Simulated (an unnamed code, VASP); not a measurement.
Two plane-wave programs on TiCo

The input INCAR:

```
SYSTEM = TiCo
PREC = Accurate
ENCUT = 520
EDIFF = 1E-6
ISMEAR = -1
SIGMA = 0.03
LREAL = .FALSE.
LASPH = .TRUE.
NELM = 80
ALGO = Normal
ISIF = 2
LWAVE = .FALSE.
LCHARG = .FALSE.
GGA = PE
NBANDS = 29
```

KPOINTS

```
regular mesh
0
G
  12 12 6
  0 0 0
```

POSCAR

```
TiCo
1.0
    2.9861109900      0.0000000000      0.0000000000
    0.0000000000      2.9861109900      0.0000000000
    0.0000000000      0.0000000000      5.9722219800
Ti Co
2 2
Direct
    0.0000000000      0.0000000000      0.0000000000
    0.0000000000      0.0000000000      0.5000000000
    0.5000000000      0.5000000000      0.2500000000
    0.5000000000      0.5000000000      0.7500000000
```

Input for the unnamed code:

```yaml
crystal:
  lattice:
    - [2.98611099, 0.0, 0.0]
    - [0.0, 2.98611099, 0.0]
    - [0.0, 0.0, 5.97222198]
  atoms:
    - { symbol: Ti, position: [0.0, 0.0, 0.0] }
    - { symbol: Ti, position: [0.0, 0.0, 0.5] }
    - { symbol: Co, position: [0.5, 0.5, 0.25] }
    - { symbol: Co, position: [0.5, 0.5, 0.75] }
kpoints:
  mp_grid: { grid: [12, 12, 6] }
scf:
  occupations: { method: fermi_dirac, width: 0.03 }
  lower_state_search: "off"
hamiltonian:
  xc: pbe
  pseudopotentials: { kind: paw }
output:
  forces: true
  stress: true
  eigenvalues: true
```

Alike in both runs: task single point; functional PBE; k mesh 12 × 12 × 6; occupations fermi-dirac, width 0.03 eV; no spin polarisation.

```csv
,VASP,unnamed code
version,VASP 6.6.1,unnamed code
potentials or method,"VASP PAW PBE potentials, release 64 (Ti_sv, Co)","PAW with the unnamed code's default frozen-core files, scalar-relativistic"
plane-wave cutoff (eV),520,420
valence electrons in the cell,42,58
```

```csv
,VASP,unnamed code,unnamed code less VASP
pressure (GPa),-2.9,-2.5,+0.38
```

With one functional, cell and mesh, what is left measures potentials, basis and numerics. VASP's potentials hold 42 valence electrons a cell and the unnamed code's 58, so a difference there can come from the potentials and not from the codes.

Cost of the runs:

|  | unnamed code | VASP |
| --- | --- | --- |
| wall time | 2 s | not given |
| run on | 2 threads | 1 core |
| processor | Intel Xeon 6975P-C (Granite Rapids) | Intel Xeon Platinum 8259CL (Skylake/Cascade Lake) |
| launch command | `dft run input.yaml --threads 2 --pin off --max-ram 6144MiB --backend cpu --events-out ev --progress --plain --runs-dir out` | `mpirun -np 1 vasp_std > vasp.out` |

Each run was timed once on a shared host, so it is rough. A time includes anything else that the run computed. The unnamed code was a development build.
